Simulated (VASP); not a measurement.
# NaI (rock salt type) (Fm-3m) in VASP: further runs

The runs below take NaI (rock salt type) through single point, with PBE, HSE06.

Program: VASP 6.6.1. These are calculated values, not measurements. Logs are shortened: lines on timing, memory, paths and dates and some standing lists are left out, and cuts for length are marked.

## 1. The cell of the first run

Symmetry: Fm-3m, No. 225, cubic system. Conventional cell: a = 6.530 Å, b = 6.530 Å, c = 6.530 Å, α = 90.00°, β = 90.00°, γ = 90.00°. Within 4.3 Å of Na (site symmetry m-3m) lie 6 I at 3.27 Å. I (site symmetry m-3m) has 6 Na at 3.27 Å within 4.3 Å.

## 2. Single point, PBE, non-collinear spin, zero start, spin-orbit coupling

Input file INCAR:

```
  PREC = Accurate
  ENCUT = 520
  EDIFF = 1E-7
  ISMEAR = -1
  SIGMA = 0.02
  LREAL = False
  LASPH = True
  NELM = 150
  ALGO = Normal
  ISIF = 2
  LWAVE = False
  LCHARG = False
  MAGMOM = 0 0 0 0 0 0
  LORBIT = 11
  LSORBIT = True
  GGA_COMPAT = False
  LORBMOM = True
  GGA = PE
  NBANDS = 26
```

Input file KPOINTS:

```
regular mesh
0
Gamma
  6 6 6
```

Input file POSCAR:

```
NaI
1.0
    0.0000000000      3.2650000000      3.2650000000
    3.2650000000      0.0000000000      3.2650000000
    3.2650000000      3.2650000000      0.0000000000
Na I
1 1
Direct
    0.0000000000      0.0000000000      0.0000000000
    0.5000000000      0.5000000000      0.5000000000
```

Potentials or basis: VASP PAW PBE potentials, release 64 (Na_pv, I).

Started as:

```bash
$ cat potpaw_PBE.64/Na_pv/POTCAR potpaw_PBE.64/I/POTCAR > POTCAR
$ mpirun -np 1 vasp_ncl > vasp.out
```

OUTCAR:

```text
PREC = Accurate
   ENCUT = 520
   EDIFF = 1E-7
   ISMEAR = -1
   LREAL = False
   LASPH = True
   NELM = 150
   ISIF = 2
   LORBIT = 11
   LSORBIT = True
   GGA = PE

 ion  position               nearest neighbor table
   1  0.000  0.000  0.000-
   2  0.500  0.500  0.500-

  LATTYP: Found a face centered cubic cell.
 ALAT       =     6.5300000000

  Lattice vectors:

 A1 = (   0.0000000000,   3.2650000000,   3.2650000000)
 A2 = (   3.2650000000,   0.0000000000,   3.2650000000)
 A3 = (   3.2650000000,   3.2650000000,   0.0000000000)

Analysis of symmetry for initial positions (statically):
=====================================================================
 Subroutine PRICEL returns:
 Original cell was already a primitive cell.

 Routine SETGRP: Setting up the symmetry group for a
 face centered cubic supercell.

 Subroutine GETGRP returns: Found 48 space group operations
 (whereof 48 operations were pure point group operations)
 out of a pool of 48 trial point group operations.

The static configuration has the point symmetry O_h .

Analysis of symmetry for dynamics (positions and initial velocities):
=====================================================================
 Subroutine PRICEL returns:
 Original cell was already a primitive cell.

 Routine SETGRP: Setting up the symmetry group for a
 face centered cubic supercell.

 Subroutine GETGRP returns: Found 48 space group operations
 (whereof 48 operations were pure point group operations)
 out of a pool of 48 trial point group operations.

The dynamic configuration has the point symmetry O_h .

Analysis of structural, dynamic, and magnetic symmetry:
=====================================================================
 Subroutine PRICEL returns:
 Original cell was already a primitive cell.

 Routine SETGRP: Setting up the symmetry group for a
 face centered cubic supercell.

 Subroutine GETGRP returns: Found 48 space group operations
 (whereof 48 operations were pure point group operations)
 out of a pool of 48 trial point group operations.

The overall configuration has the point symmetry O_h .

 Subroutine INISYM returns: Found 48 space group operations
 (whereof 48 operations are pure point group operations),
 and found     1 'primitive' translations

----------------------------------------------------------------------------------------

                                     Primitive cell

[... 625 lines left out ...]
      3.26500      3.26500      3.26500         0.000000     -0.000000      0.000000
 -----------------------------------------------------------------------------------
    total drift:                                0.000000      0.000000      0.000000

  FREE ENERGIE OF THE ION-ELECTRON SYSTEM (eV)
  ---------------------------------------------------
  free  energy   TOTEN  =        -5.5108407121 eV

  energy  without entropy=       -5.5108407121  energy(sigma->0) =       -5.51084071

 orbital moment (x)

 # of ion     p       d       tot
 ----------------------------------------
  1         0.000   0.000   0.000
  2         0.000   0.000   0.000
 ----------------------------------------
            0.000   0.000   0.000

 orbital moment (y)

 # of ion     p       d       tot
 ----------------------------------------
  1         0.000   0.000   0.000
  2         0.000  -0.000  -0.000
 ----------------------------------------
            0.000  -0.000  -0.000

 orbital moment (z)

 # of ion     p       d       tot
 ----------------------------------------
  1         0.000   0.000   0.000
  2         0.000  -0.000  -0.000
 ----------------------------------------
            0.000  -0.000  -0.000

 Spin-Orbit-Coupling matrix elements

 Ion:    1  E_soc:     -0.0007823
 l=   1
     0.0000000    -0.0001304    -0.0001304
    -0.0001304     0.0000000    -0.0001304
    -0.0001304    -0.0001304     0.0000000
 l=   2
     0.0000000     0.0000000     0.0000000     0.0000000     0.0000000
     0.0000000     0.0000000     0.0000000     0.0000000     0.0000000
     0.0000000     0.0000000     0.0000000     0.0000000     0.0000000
     0.0000000     0.0000000     0.0000000     0.0000000     0.0000000
     0.0000000     0.0000000     0.0000000     0.0000000     0.0000000
 l=   3
     0.0000000     0.0000000     0.0000000     0.0000000     0.0000000     0.0000000     0.0000000
     0.0000000     0.0000000     0.0000000     0.0000000     0.0000000     0.0000000     0.0000000
     0.0000000     0.0000000     0.0000000     0.0000000     0.0000000     0.0000000     0.0000000
     0.0000000     0.0000000     0.0000000     0.0000000     0.0000000     0.0000000     0.0000000
     0.0000000     0.0000000     0.0000000     0.0000000     0.0000000     0.0000000     0.0000000
     0.0000000     0.0000000     0.0000000     0.0000000     0.0000000     0.0000000     0.0000000
     0.0000000     0.0000000     0.0000000     0.0000000     0.0000000     0.0000000     0.0000000

 Ion:    2  E_soc:     -0.2484512
 l=   1
     0.0000000    -0.0413985    -0.0413985
    -0.0413985     0.0000000    -0.0413985
    -0.0413985    -0.0413985     0.0000000
 l=   2
     0.0000000    -0.0000021     0.0000000    -0.0000021    -0.0000080
    -0.0000021     0.0000000    -0.0000060    -0.0000021    -0.0000020
     0.0000000    -0.0000060     0.0000000    -0.0000060     0.0000000
    -0.0000021    -0.0000021    -0.0000060     0.0000000    -0.0000020
    -0.0000080    -0.0000020     0.0000000    -0.0000020     0.0000000
 l=   3
     0.0000000     0.0000000     0.0000000     0.0000000     0.0000000     0.0000000     0.0000000
     0.0000000     0.0000000     0.0000000     0.0000000     0.0000000     0.0000000     0.0000000
     0.0000000     0.0000000     0.0000000     0.0000000     0.0000000     0.0000000     0.0000000
     0.0000000     0.0000000     0.0000000     0.0000000     0.0000000     0.0000000     0.0000000
     0.0000000     0.0000000     0.0000000     0.0000000     0.0000000     0.0000000     0.0000000
     0.0000000     0.0000000     0.0000000     0.0000000     0.0000000     0.0000000     0.0000000
     0.0000000     0.0000000     0.0000000     0.0000000     0.0000000     0.0000000     0.0000000

 total charge

# of ion       s       p       d       tot
------------------------------------------
    1        0.041   5.970   0.000   6.011
    2        1.494   2.848   0.002   4.345
--------------------------------------------------
tot          1.535   8.819   0.002  10.356

 magnetization (x)

# of ion       s       p       d       tot
------------------------------------------
    1       -0.000   0.000   0.000  -0.000
    2       -0.000  -0.000   0.000  -0.000
--------------------------------------------------
tot         -0.000  -0.000   0.000  -0.000

 magnetization (y)

# of ion       s       p       d       tot
------------------------------------------
    1       -0.000   0.000   0.000   0.000
    2        0.000   0.000   0.000   0.000
--------------------------------------------------
tot         -0.000   0.000   0.000   0.000

 magnetization (z)

# of ion       s       p       d       tot
------------------------------------------
    1       -0.000   0.000   0.000  -0.000
    2       -0.000  -0.000   0.000  -0.000
--------------------------------------------------
tot         -0.000  -0.000   0.000  -0.000
```

Wall time 50 s (1 thread of Intel Xeon 6975P-C (Granite Rapids), shared host); peak memory 0.38 GiB.

What came out:

```yaml
Free_energy: -5.5108 eV
Pressure: 0.0 GPa
Net_moment: 0.00 μB per cell
Valence_electrons_inside_the_program's_atomic_spheres: Na 6.01; I 4.34
```

Moments on the atoms (μB; x, y, z):
```
Na  0.00 0.00 0.00
I   0.00 0.00 0.00
```

## 3. Single point, PBE, non-collinear spin, zero start, spin-orbit coupling

Input file INCAR:

```
SYSTEM = NaI
PREC = Accurate
ENCUT = 520
EDIFF = 1E-6
ISMEAR = -1
SIGMA = 0.02
LREAL = .FALSE.
LASPH = .TRUE.
NELM = 150
ALGO = Normal
ISIF = 2
LWAVE = .FALSE.
LCHARG = .TRUE.
MAGMOM = 0 0 0 0 0 0
LORBIT = 11
LSORBIT = .TRUE.
GGA_COMPAT = .FALSE.
LORBMOM = .TRUE.
GGA = PE
LVHAR = .TRUE.
NBANDS = 26
```

Input file KPOINTS:

```
Automatic mesh
0
G
  6 6 6
  0 0 0
```

POSCAR is that of step 2.

Potentials or basis: VASP PAW PBE potentials, release 64 (Na_pv, I).

Started as:

```bash
$ cat potpaw_PBE.64/Na_pv/POTCAR potpaw_PBE.64/I/POTCAR > POTCAR
$ mpirun -np 1 vasp_ncl > vasp.out
```

OUTCAR:

```text
SYSTEM = NaI
   PREC = Accurate
   ENCUT = 520
   EDIFF = 1E-6
   ISMEAR = -1
   LREAL = .FALSE.
   LASPH = .TRUE.
   NELM = 150
   ISIF = 2
   LORBIT = 11
   LSORBIT = .TRUE.
   GGA = PE

 ion  position               nearest neighbor table
   1  0.000  0.000  0.000-
   2  0.500  0.500  0.500-

  LATTYP: Found a face centered cubic cell.
 ALAT       =     6.5300000000

  Lattice vectors:

 A1 = (   0.0000000000,   3.2650000000,   3.2650000000)
 A2 = (   3.2650000000,   0.0000000000,   3.2650000000)
 A3 = (   3.2650000000,   3.2650000000,   0.0000000000)

Analysis of symmetry for initial positions (statically):
=====================================================================
 Subroutine PRICEL returns:
 Original cell was already a primitive cell.

 Routine SETGRP: Setting up the symmetry group for a
 face centered cubic supercell.

 Subroutine GETGRP returns: Found 48 space group operations
 (whereof 48 operations were pure point group operations)
 out of a pool of 48 trial point group operations.

The static configuration has the point symmetry O_h .

Analysis of symmetry for dynamics (positions and initial velocities):
=====================================================================
 Subroutine PRICEL returns:
 Original cell was already a primitive cell.

 Routine SETGRP: Setting up the symmetry group for a
 face centered cubic supercell.

 Subroutine GETGRP returns: Found 48 space group operations
 (whereof 48 operations were pure point group operations)
 out of a pool of 48 trial point group operations.

The dynamic configuration has the point symmetry O_h .

Analysis of structural, dynamic, and magnetic symmetry:
=====================================================================
 Subroutine PRICEL returns:
 Original cell was already a primitive cell.

 Routine SETGRP: Setting up the symmetry group for a
 face centered cubic supercell.

 Subroutine GETGRP returns: Found 48 space group operations
 (whereof 48 operations were pure point group operations)
 out of a pool of 48 trial point group operations.

The overall configuration has the point symmetry O_h .

 Subroutine INISYM returns: Found 48 space group operations
 (whereof 48 operations are pure point group operations),
 and found     1 'primitive' translations

----------------------------------------------------------------------------------------

                                     Primitive cell

  volume of cell :      69.6113

  direct lattice vectors                    reciprocal lattice vectors
     0.000000000  3.265000000  3.265000000    -0.153139357  0.153139357  0.153139357
     3.265000000  0.000000000  3.265000000     0.153139357 -0.153139357  0.153139357
     3.265000000  3.265000000  0.000000000     0.153139357  0.153139357 -0.153139357

  length of vectors
     4.617407281  4.617407281  4.617407281     0.265245147  0.265245147  0.265245147

  position of ions in fractional coordinates (direct lattice)
     0.000000000  0.000000000  0.000000000
     0.500000000  0.500000000  0.500000000
[... 591 lines left out ...]

  FORCE on cell =-STRESS in cart. coord.  units (eV):
  Direction    XX          YY          ZZ          XY          YZ          ZX
  --------------------------------------------------------------------------------------
  -------------------------------------------------------------------------------------
  Total        0.0145934      0.0145934      0.0145934      0.0000000      0.0000000      0.0000000
  in kB        0.3358824      0.3358824      0.3358824      0.0000000      0.0000000      0.0000000
  external PRESSURE =       0.3358824 kB  Pullay stress =       0.0000000 kB

 VOLUME and BASIS-vectors are now :
 -----------------------------------------------------------------------------
  energy-cutoff  :      520.00
  volume of cell :       69.61
      direct lattice vectors                 reciprocal lattice vectors
     0.000000000  3.265000000  3.265000000    -0.153139357  0.153139357  0.153139357
     3.265000000  0.000000000  3.265000000     0.153139357 -0.153139357  0.153139357
     3.265000000  3.265000000  0.000000000     0.153139357  0.153139357 -0.153139357

 POSITION                                       TOTAL-FORCE (eV/Angst)
 -----------------------------------------------------------------------------------
      0.00000      0.00000      0.00000        -0.000000     -0.000000     -0.000000
      3.26500      3.26500      3.26500         0.000000      0.000000      0.000000
 -----------------------------------------------------------------------------------
    total drift:                                0.000000      0.000000      0.000000

  FREE ENERGIE OF THE ION-ELECTRON SYSTEM (eV)
  ---------------------------------------------------
  free  energy   TOTEN  =        -5.5108407087 eV

  energy  without entropy=       -5.5108407087  energy(sigma->0) =       -5.51084071

 orbital moment (x)

 # of ion     p       d       tot
 ----------------------------------------
  1         0.000   0.000   0.000
  2         0.000  -0.000  -0.000
 ----------------------------------------
            0.000  -0.000  -0.000

 orbital moment (y)

 # of ion     p       d       tot
 ----------------------------------------
  1         0.000   0.000   0.000
  2         0.000  -0.000  -0.000
 ----------------------------------------
            0.000  -0.000  -0.000

 orbital moment (z)

 # of ion     p       d       tot
 ----------------------------------------
  1         0.000   0.000   0.000
  2         0.000   0.000   0.000
 ----------------------------------------
            0.000   0.000   0.000

 Spin-Orbit-Coupling matrix elements

 Ion:    1  E_soc:     -0.0007823
 l=   1
     0.0000000    -0.0001304    -0.0001304
    -0.0001304     0.0000000    -0.0001304
    -0.0001304    -0.0001304     0.0000000
 l=   2
     0.0000000     0.0000000     0.0000000     0.0000000     0.0000000
     0.0000000     0.0000000     0.0000000     0.0000000     0.0000000
     0.0000000     0.0000000     0.0000000     0.0000000     0.0000000
     0.0000000     0.0000000     0.0000000     0.0000000     0.0000000
     0.0000000     0.0000000     0.0000000     0.0000000     0.0000000
 l=   3
     0.0000000     0.0000000     0.0000000     0.0000000     0.0000000     0.0000000     0.0000000
     0.0000000     0.0000000     0.0000000     0.0000000     0.0000000     0.0000000     0.0000000
     0.0000000     0.0000000     0.0000000     0.0000000     0.0000000     0.0000000     0.0000000
     0.0000000     0.0000000     0.0000000     0.0000000     0.0000000     0.0000000     0.0000000
     0.0000000     0.0000000     0.0000000     0.0000000     0.0000000     0.0000000     0.0000000
     0.0000000     0.0000000     0.0000000     0.0000000     0.0000000     0.0000000     0.0000000
     0.0000000     0.0000000     0.0000000     0.0000000     0.0000000     0.0000000     0.0000000

 Ion:    2  E_soc:     -0.2484512
 l=   1
     0.0000000    -0.0413985    -0.0413985
    -0.0413985     0.0000000    -0.0413985
    -0.0413985    -0.0413985     0.0000000
 l=   2
     0.0000000    -0.0000021     0.0000000    -0.0000021    -0.0000080
    -0.0000021     0.0000000    -0.0000060    -0.0000021    -0.0000020
     0.0000000    -0.0000060     0.0000000    -0.0000060     0.0000000
    -0.0000021    -0.0000021    -0.0000060     0.0000000    -0.0000020
    -0.0000080    -0.0000020     0.0000000    -0.0000020     0.0000000
 l=   3
     0.0000000     0.0000000     0.0000000     0.0000000     0.0000000     0.0000000     0.0000000
     0.0000000     0.0000000     0.0000000     0.0000000     0.0000000     0.0000000     0.0000000
     0.0000000     0.0000000     0.0000000     0.0000000     0.0000000     0.0000000     0.0000000
     0.0000000     0.0000000     0.0000000     0.0000000     0.0000000     0.0000000     0.0000000
     0.0000000     0.0000000     0.0000000     0.0000000     0.0000000     0.0000000     0.0000000
     0.0000000     0.0000000     0.0000000     0.0000000     0.0000000     0.0000000     0.0000000
     0.0000000     0.0000000     0.0000000     0.0000000     0.0000000     0.0000000     0.0000000

 total charge

# of ion       s       p       d       tot
------------------------------------------
    1        0.041   5.970   0.000   6.011
    2        1.494   2.848   0.002   4.345
--------------------------------------------------
tot          1.535   8.819   0.002  10.356

 magnetization (x)

# of ion       s       p       d       tot
------------------------------------------
    1        0.000   0.000   0.000   0.000
    2        0.000   0.000   0.000   0.000
--------------------------------------------------
tot          0.000   0.000   0.000   0.000

 magnetization (y)

# of ion       s       p       d       tot
------------------------------------------
    1        0.000  -0.000   0.000  -0.000
    2        0.000  -0.000   0.000  -0.000
--------------------------------------------------
tot          0.000  -0.000   0.000  -0.000

 magnetization (z)

# of ion       s       p       d       tot
------------------------------------------
    1        0.000   0.000   0.000   0.000
    2        0.000   0.000  -0.000  -0.000
--------------------------------------------------
tot          0.000   0.000  -0.000   0.000
```

OSZICAR:

```text
N       E                     dE             d eps       ncg     rms          rms(c)
DAV:   1     0.109939988146E+03    0.10994E+03   -0.62375E+03   864   0.977E+02
DAV:   2     0.512399716177E+01   -0.10482E+03   -0.98046E+02   934   0.253E+02
DAV:   3    -0.525442016310E+01   -0.10378E+02   -0.10286E+02  1078   0.874E+01
DAV:   4    -0.557442653093E+01   -0.32001E+00   -0.31972E+00   976   0.156E+01
DAV:   5    -0.558484787389E+01   -0.10421E-01   -0.10421E-01  1198   0.271E+00    0.347E+00
DAV:   6    -0.551834791548E+01    0.66500E-01   -0.75140E-02   996   0.173E+00    0.219E+00
DAV:   7    -0.550800870406E+01    0.10339E-01   -0.32062E-02  1018   0.955E-01    0.163E+00
DAV:   8    -0.551010704414E+01   -0.20983E-02   -0.10810E-02   934   0.625E-01    0.448E-01
DAV:   9    -0.551079032095E+01   -0.68328E-03   -0.16091E-03   890   0.316E-01    0.898E-02
DAV:  10    -0.551080914077E+01   -0.18820E-04   -0.85400E-05  1100   0.609E-02    0.623E-02
DAV:  11    -0.551081879670E+01   -0.96559E-05   -0.60530E-06   946   0.280E-02    0.171E-02
DAV:  12    -0.551084064846E+01   -0.21852E-04   -0.32336E-05   866   0.384E-02    0.273E-03
DAV:  13    -0.551084070874E+01   -0.60284E-07   -0.69145E-07   860   0.889E-03
   1 F= -.55108407E+01 E0= -.55108407E+01  d E =-.379790E-12  mag=    -0.0000     0.0000     0.0000
```

stdout:

```text
POSCAR found type information on POSCAR NaI
 POSCAR found :  2 types and       2 ions
 scaLAPACK will be used
 LDA part: xc-table for (Slater+PW92), standard interpolation
 POSCAR, INCAR and KPOINTS ok, starting setup
 FFT: planning ... GRIDC
 FFT: planning ... GRID_SOFT
 FFT: planning ... GRID
 WAVECAR not read
 entering main loop
```

Wall time 46 s (1 thread of Intel Xeon 6975P-C (Granite Rapids), shared host); peak memory 0.39 GiB.

Results:

| Property | Result |
| --- | --- |
| Free energy | -5.5108 eV |
| Pressure | 0.0 GPa |
| Net moment | 0.00 μB per cell |
| Valence electrons inside the program's atomic spheres | Na 6.01; I 4.34 |

Moments on the atoms (μB; x, y, z):
```
Na  0.00 0.00 0.00
I   0.00 0.00 0.00
```

(Part 1 of 2 ends here.)
